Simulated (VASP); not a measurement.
# ZrSi7 (F-43m) in VASP: single point with PBE

Aim: the single point of ZrSi7 with PBE.

Everything below comes from runs of VASP 6.6.1. Logs are shortened: lines on timing, memory, paths and dates and some standing lists are left out, and cuts for length are marked.

**1. The cell of the first run**

Symmetry: F-43m, No. 216, cubic system. The conventional cell has a = 8.388 Å, b = 8.388 Å, c = 8.388 Å, α = 90.00°, β = 90.00°, γ = 90.00°. Within 3.9 Å of Zr (site symmetry -43m) lie 16 Si at 2.98 to 3.63 Å. Within 3.2 Å of Si (site symmetry 2mm) lie 5 Si at 2.43 to 2.50 Å and 2 Zr at 2.98 Å. Si (site symmetry -43m) has 6 Si at 2.43 Å within 3.2 Å.

The cell was generated, and may not be a known phase.

**2. Single point, PBE**

INCAR reads:

```
SYSTEM = ZrSi7
ALGO = Normal ; EDIFF = 1E-6
ENCUT = 500 ; GGA = PE
GGA_COMPAT = .False. ; ISIF = 2
ISMEAR = 0 ; LASPH = .True.
LCHARG = .True. ; LELF = .True.
LREAL = .False. ; LVHAR = .True.
LWAVE = .False. ; NBANDS = 30
NELM = 120 ; PREC = Accurate
SIGMA = 0.2
```

KPOINTS reads:

```
k-points
0
Gamma
  3 3 3
  0 0 0
```

POSCAR reads:

```
ZrSi7
1.0
    0.0000000000      4.1939227894      4.1939227894
    4.1939227894      0.0000000000      4.1939227894
    4.1939227894      4.1939227894      0.0000000000
Zr Si
1 7
Direct
    0.7500000000      0.7500000000      0.7500000000
    0.2106210415      0.7893789585      0.7893789585
    0.7893789585      0.2106210415      0.2106210415
    0.7893789585      0.2106210415      0.7893789585
    0.2106210415      0.7893789585      0.2106210415
    0.7893789585      0.7893789585      0.2106210415
    0.2106210415      0.2106210415      0.7893789585
    0.5000000000      0.5000000000      0.5000000000
```

Potentials or basis: VASP PAW PBE potentials, release 64 (Zr_sv, Si).

The run is started by

```sh
> cat potpaw_PBE.64/Zr_sv/POTCAR potpaw_PBE.64/Si/POTCAR > POTCAR
> mpirun -np 1 vasp_std > vasp.out
```

OUTCAR:

```text
SYSTEM = ZrSi7
   EDIFF = 1E-6
   ENCUT = 500
   GGA = PE
   ISIF = 2
   ISMEAR = 0
   LASPH = .True.
   LREAL = .False.
   NELM = 120
   PREC = Accurate

 ion  position               nearest neighbor table
   1  0.750  0.750  0.750-   6 2.98   6 2.98   7 2.98   7 2.98   5 2.98   4 2.98   3 2.98   4 2.98
                             2 2.98   2 2.98   5 2.98   3 2.98
   2  0.211  0.789  0.789-   8 2.43   5 2.50   6 2.50   7 2.50   4 2.50   1 2.98   1 2.98
   3  0.789  0.211  0.211-   8 2.43   5 2.50   6 2.50   7 2.50   4 2.50   1 2.98   1 2.98
   4  0.789  0.211  0.789-   8 2.43   3 2.50   6 2.50   7 2.50   2 2.50   1 2.98   1 2.98
   5  0.211  0.789  0.211-   8 2.43   3 2.50   6 2.50   7 2.50   2 2.50   1 2.98   1 2.98
   6  0.789  0.789  0.211-   8 2.43   3 2.50   4 2.50   5 2.50   2 2.50   1 2.98   1 2.98
   7  0.211  0.211  0.789-   8 2.43   3 2.50   4 2.50   5 2.50   2 2.50   1 2.98   1 2.98
   8  0.500  0.500  0.500-   2 2.43   3 2.43   4 2.43   5 2.43   6 2.43   7 2.43

  LATTYP: Found a face centered cubic cell.
 ALAT       =     8.3878455788

  Lattice vectors:

 A1 = (   0.0000000000,   4.1939227894,   4.1939227894)
 A2 = (   4.1939227894,   0.0000000000,   4.1939227894)
 A3 = (   4.1939227894,   4.1939227894,   0.0000000000)

Analysis of symmetry for initial positions (statically):
=====================================================================
 Subroutine PRICEL returns:
 Original cell was already a primitive cell.

 Routine SETGRP: Setting up the symmetry group for a
 face centered cubic supercell.

 Subroutine GETGRP returns: Found 24 space group operations
 (whereof 24 operations were pure point group operations)
 out of a pool of 48 trial point group operations.

The static configuration has the point symmetry T_d .

Analysis of symmetry for dynamics (positions and initial velocities):
=====================================================================
 Subroutine PRICEL returns:
 Original cell was already a primitive cell.

 Routine SETGRP: Setting up the symmetry group for a
 face centered cubic supercell.

 Subroutine GETGRP returns: Found 24 space group operations
 (whereof 24 operations were pure point group operations)
 out of a pool of 48 trial point group operations.

The dynamic configuration has the point symmetry T_d .

 Subroutine INISYM returns: Found 24 space group operations
 (whereof 24 operations are pure point group operations),
 and found     1 'primitive' translations

----------------------------------------------------------------------------------------

                                     Primitive cell

  volume of cell :     147.5337

  direct lattice vectors                    reciprocal lattice vectors
     0.000000000  4.193922789  4.193922789    -0.119220125  0.119220125  0.119220125
     4.193922789  0.000000000  4.193922789     0.119220125 -0.119220125  0.119220125
     4.193922789  4.193922789  0.000000000     0.119220125  0.119220125 -0.119220125

  length of vectors
     5.931102488  5.931102488  5.931102488     0.206495314  0.206495314  0.206495314

  position of ions in fractional coordinates (direct lattice)
     0.750000000  0.750000000  0.750000000
     0.210621041  0.789378959  0.789378959
     0.789378959  0.210621041  0.210621041
     0.789378959  0.210621041  0.789378959
     0.210621041  0.789378959  0.210621041
     0.789378959  0.789378959  0.210621041
     0.210621041  0.210621041  0.789378959
     0.500000000  0.500000000  0.500000000

  ion indices of the primitive-cell ions
   primitive index   ion index
                 1           1
                 2           2
                 3           3
                 4           4
                 5           5
                 6           6
                 7           7
                 8           8

----------------------------------------------------------------------------------------

 KPOINTS: k-points

Automatic generation of k-mesh.
 Grid dimensions read from file:
 generate k-points for:    3    3    3

 Generating k-lattice:

  Cartesian coordinates                     Fractional coordinates (reciprocal lattice)
    -0.039740042  0.039740042  0.039740042     0.333333333  0.000000000  0.000000000
     0.039740042 -0.039740042  0.039740042     0.000000000  0.333333333  0.000000000
     0.039740042  0.039740042 -0.039740042     0.000000000  0.000000000  0.333333333

  Length of vectors
     0.068831771  0.068831771  0.068831771

  Shift w.r.t. Gamma in fractional coordinates (k-lattice)
     0.000000000  0.000000000  0.000000000

 Subroutine IBZKPT returns following result:
 ===========================================

 Found      4 irreducible k-points:

 Following reciprocal coordinates:
            Coordinates               Weight
  0.000000  0.000000  0.000000      1.000000
  0.333333  0.000000  0.000000      8.000000
  0.333333  0.333333  0.000000      6.000000
 -0.333333  0.333333  0.000000     12.000000
   k-points           NKPTS =      4   k-points in BZ     NKDIM =      4   number of bands    NBANDS=     30
   number of dos      NEDOS =    301   number of ions     NIONS =      8
   total plane-waves  NPLWV = 110592
   dimension x,y,z NGX =    48 NGY =   48 NGZ =   48
   dimension x,y,z NGXF=    96 NGYF=   96 NGZF=   96
   ions per type =               1   7
   NGX,Y,Z   is equivalent  to a cutoff of  13.45, 13.45, 13.45 a.u.
   NGXF,Y,Z  is equivalent  to a cutoff of  26.91, 26.91, 26.91 a.u.
 SYSTEM =  ZrSi7
   PREC   = accura    normal or accurate (medium, high low for compatibility)
   ISTART =      0    job   : 0-new  1-cont  2-samecut
   ICHARG =      2    charge: 1-file 2-atom 10-const
   ISPIN  =      1    spin polarized calculation?
   LNONCOLLINEAR =      F non collinear calculations
   LSORBIT =      F    spin-orbit coupling
   LASPH  =      T    aspherical Exc in radial PAW
   ENCUT  =  500.0 eV  36.75 Ry    6.06 a.u.  10.81 10.81 10.81*2*pi/ulx,y,z
   NELM   =    120;   NELMIN=  2; NELMDL= -5     # of ELM steps
   EDIFF  = 0.1E-05   stopping-criterion for ELM
   LREAL  =      F    real-space projection
   EDIFFG = 0.1E-04   stopping-criterion for IOM
   NSW    =      0    number of steps for IOM
   IBRION =     -1    ionic relax: 0-MD 1-quasi-New 2-CG
   NFREE  =      0    steps in history (QN), initial steepest desc. (CG)
   ISIF   =      2    stress and relaxation
   ISYM   =      2    0-nonsym 1-usesym 2-fastsym
   POTIM  = 0.5000    time-step for ionic-motion
   TEBEG  =    0.0;   TEEND  =   0.0 temperature during run
   PSTRESS=    0.0 pullay stress
   NELECT =      40.0000    total number of electrons
   NUPDOWN=      -1.0000    fix difference up-down
   EMIN   =  10.00;   EMAX   =-10.00  energy-range for DOS
   EFERMI =   0.00;   METHOD = LEGACY
   ISMEAR =     0;   SIGMA  =   0.20  broadening in eV -4-tet -1-fermi 0-gaus
   EFERMI_NEDOS =   21; number of points for ismear=-14 and -15
   IALGO  =     38    algorithm
   IMIX   =      4    mixing-type and parameters
     AMIX     =   0.40;   BMIX     =  1.00
     AMIX_MAG =   1.60;   BMIX_MAG =  1.00
  volume/ion in A,a.u.               =      18.44       124.45
  Fermi-wavevector in a.u.,A,eV,Ry     =   1.059573  2.002303 15.275205  1.122696
  Thomas-Fermi vector in A             =   2.194924
   LORBIT       =      0    0 simple, 1 ext, 2 COOP (PROOUT), +10 PAW based schemes
   GGA     = PE    functional components
   LHFCALC =     F    Hartree Fock is set to
   AEXX    =    0.0000 exact exchange contribution
   IVDW    =     0    specifies the selected vdW correction
   LEPSILON=     F    determine dielectric tensor
   LRPA    =     F    only Hartree local field effects (RPA)
 non-spin polarized calculation
 Gauss-broadening in eV      SIGMA  =   0.20
  energy-cutoff  :      500.00
  volume of cell :      147.53
 maximum number of plane-waves:      3765
 NGX is ok and might be reduce to    48

 number of electron      40.0000001 magnetization

 Free energy of the ion-electron system (eV)
  ---------------------------------------------------
  ext. energy  EPLUGINS =         0.00000000
  ---------------------------------------------------
  free energy    TOTEN  =       -44.13618969 eV

  energy without entropy =      -44.07102949  energy(sigma->0) =      -44.10360959

 E-fermi :   7.8912     XC(G=0): -10.1334

 val. band max:        7.8108405978   @ k =  -0.3333   0.3333   0.0000
 cond. band min:       8.1870717058   @ k =  -0.3333   0.3333   0.0000
 fundamental gap:      0.3762311080
 Fermi energy:         7.8911576642

 k-point     1 :       0.0000    0.0000    0.0000
  band No.  band energies     occupation
      1     -41.6364      2.00000
      2     -19.6786      2.00000
      3     -19.6786      2.00000
      4     -19.6786      2.00000
      5      -5.4555      2.00000
      6      -1.5649      2.00000
[... 22 lines left out ...]
     29      12.3518      0.00000
     30      12.3518      0.00000

 k-point     2 :       0.3333    0.0000    0.0000
  band No.  band energies     occupation
      1     -41.6364      2.00000
      2     -19.6808      2.00000
      3     -19.6790      2.00000
      4     -19.6790      2.00000
      5      -4.9972      2.00000
      6      -3.0052      2.00000
[... 22 lines left out ...]
     29      10.8585      0.00000
     30      11.2027      0.00000

 k-point     3 :       0.3333    0.3333    0.0000
  band No.  band energies     occupation
      1     -41.6363      2.00000
      2     -19.6808      2.00000
      3     -19.6795      2.00000
      4     -19.6795      2.00000
      5      -4.8837      2.00000
      6      -2.7073      2.00000
[... 22 lines left out ...]
     29      11.4229      0.00000
     30      11.6164      0.00000

 k-point     4 :      -0.3333    0.3333    0.0000
  band No.  band energies     occupation
      1     -41.6363      2.00000
      2     -19.6808      2.00000
      3     -19.6805      2.00000
      4     -19.6795      2.00000
      5      -4.6183      2.00000
      6      -3.1618      2.00000
[... 22 lines left out ...]
     29      11.0278      0.00000
     30      11.3515      0.00000

------------------------ aborting loop because EDIFF is reached ----------------------------------------

  FORCE on cell =-STRESS in cart. coord.  units (eV):
  Direction    XX          YY          ZZ          XY          YZ          ZX
  --------------------------------------------------------------------------------------
  -------------------------------------------------------------------------------------
  Total        0.4799824      0.4799824      0.4799824      0.0000000      0.0000000      0.0000000
  in kB        5.2124822      5.2124822      5.2124822      0.0000000      0.0000000      0.0000000
  external PRESSURE =       5.2124822 kB  Pullay stress =       0.0000000 kB

 VOLUME and BASIS-vectors are now :
 -----------------------------------------------------------------------------
  energy-cutoff  :      500.00
  volume of cell :      147.53
      direct lattice vectors                 reciprocal lattice vectors
     0.000000000  4.193922789  4.193922789    -0.119220125  0.119220125  0.119220125
     4.193922789  0.000000000  4.193922789     0.119220125 -0.119220125  0.119220125
     4.193922789  4.193922789  0.000000000     0.119220125  0.119220125 -0.119220125

 POSITION                                       TOTAL-FORCE (eV/Angst)
 -----------------------------------------------------------------------------------
      6.29088      6.29088      6.29088         0.000000     -0.000000     -0.000000
      6.62119      4.19392      4.19392        -0.043178     -0.000000     -0.000000
      1.76666      4.19392      4.19392         0.043178     -0.000000     -0.000000
      4.19392      6.62119      4.19392        -0.000000     -0.043178     -0.000000
      4.19392      1.76666      4.19392        -0.000000      0.043178     -0.000000
      4.19392      4.19392      6.62119        -0.000000     -0.000000     -0.043178
      4.19392      4.19392      1.76666        -0.000000     -0.000000      0.043178
      4.19392      4.19392      4.19392        -0.000000     -0.000000     -0.000000
 -----------------------------------------------------------------------------------
    total drift:                               -0.000000     -0.000000     -0.000000

  FREE ENERGIE OF THE ION-ELECTRON SYSTEM (eV)
  ---------------------------------------------------
  free  energy   TOTEN  =       -44.1361896881 eV

  energy  without entropy=      -44.0710294907  energy(sigma->0) =      -44.10360959
```

Wall time 33 s (1 thread of Intel Xeon 8481C, shared host); peak memory 0.31 GiB.

Results:

```yaml
Free_energy: -44.1362 eV
Pressure: 0.5 GPa
Largest_force: 0.043 eV/Å
Band_gap_on_the_k_mesh: zero (bands 20 and 21 overlap by 1.20 eV)
```

Forces in eV/Å, atoms in the order of the input:
```
Zr   0.000  0.000  0.000
Si  -0.043  0.000  0.000
Si   0.043  0.000  0.000
Si   0.000 -0.043  0.000
Si   0.000  0.043  0.000
Si   0.000  0.000 -0.043
Si   0.000  0.000  0.043
Si   0.000  0.000  0.000
```

Levels at points of the mesh, in eV from the Fermi level:
```csv
k point,band 16,band 17,band 18,band 19,band 20,band 21,band 22,band 23,band 24,band 25
"(0.00, 0.00, 0.00)",-4.31,-4.31,-2.10,0.98,0.98,0.98,1.19,1.52,1.52,2.22
```

Caveat: the k points lie up to 0.43 Å⁻¹ apart, too coarse for converged energies and pressures of a metal.

The gap in the log of VASP goes by the Fermi energy; the results here count the filled bands.